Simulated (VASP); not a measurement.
A run of VASP 6.6.1 is set up as follows.

Contents of INCAR:

```
SYSTEM = YFeS2
PREC     = Accurate       ! precision mode
ENCUT    = 600            ! plane-wave cutoff, eV
EDIFF    = 1E-7           ! SCF threshold, eV
ISMEAR   = -1             ! smearing method
SIGMA    = 0.012          ! smearing width, eV
LREAL    = .False.        ! projectors in reciprocal space
LASPH    = .True.         ! aspherical terms in the spheres
NELM     = 100            ! most SCF steps
ALGO     = Normal         ! electronic algorithm
ISIF     = 3              ! what is computed and relaxed
LWAVE    = .False.        ! write WAVECAR
LCHARG   = .False.        ! write CHGCAR
GGA      = PS             ! functional
IBRION   = 2              ! ionic algorithm
NSW      = 60             ! ionic steps
EDIFFG   = -0.01          ! ionic threshold
```

File KPOINTS:

```
Automatic mesh
0
Gamma
  4 4 4
  0 0 0
```

POSCAR

```
YFeS2
1.0
    0.0000000000      0.0000000000      5.6011164600
    6.4827731800      0.0000000000      0.0000000000
    3.2413865900      5.6166745000     -2.8005577200
S Y Fe
4 2 2
Direct
    0.8650000000      0.0850000000      0.2300000000
    0.6350000000      0.9150000000      0.7700000000
    0.1350000000      0.3150000000      0.7700000000
    0.3650000000      0.6850000000      0.2300000000
    0.2800000000      0.7200000000      0.5600000000
    0.7200000000      0.2800000000      0.4400000000
    0.0000000000      0.0000000000      0.0000000000
    0.5000000000      0.0000000000      0.0000000000
```

Potentials or basis: VASP PAW PBE potentials, release 64 (S, Y_sv, Fe).

Launch:

```console
$ cat potpaw_PBE.64/S/POTCAR potpaw_PBE.64/Y_sv/POTCAR potpaw_PBE.64/Fe/POTCAR > POTCAR
$ mpirun -np 1 vasp_std > vasp.out
```

(1) What does it give for the space group after relaxing (to 0.05 Å)?

(2) Estimate the band gap on the k mesh.

(3) Estimate the relaxed volume.

Answers

(1) I222 (No. 23).

(2) zero (band 31 reaches 4.55 eV, above the bottom of band 32 at 4.07 eV).

(3) 21.69 Å³/atom.

Caveat: the PAW data sets were made with another functional, which shifts forces and pressure a little; the run has no spin polarisation.

Timing: the PBEsol cell relaxation behind this (8 atoms in its input) took 42 min (wall time) on one MPI rank of Intel Xeon 6975P-C (Granite Rapids). The host was shared with other jobs.
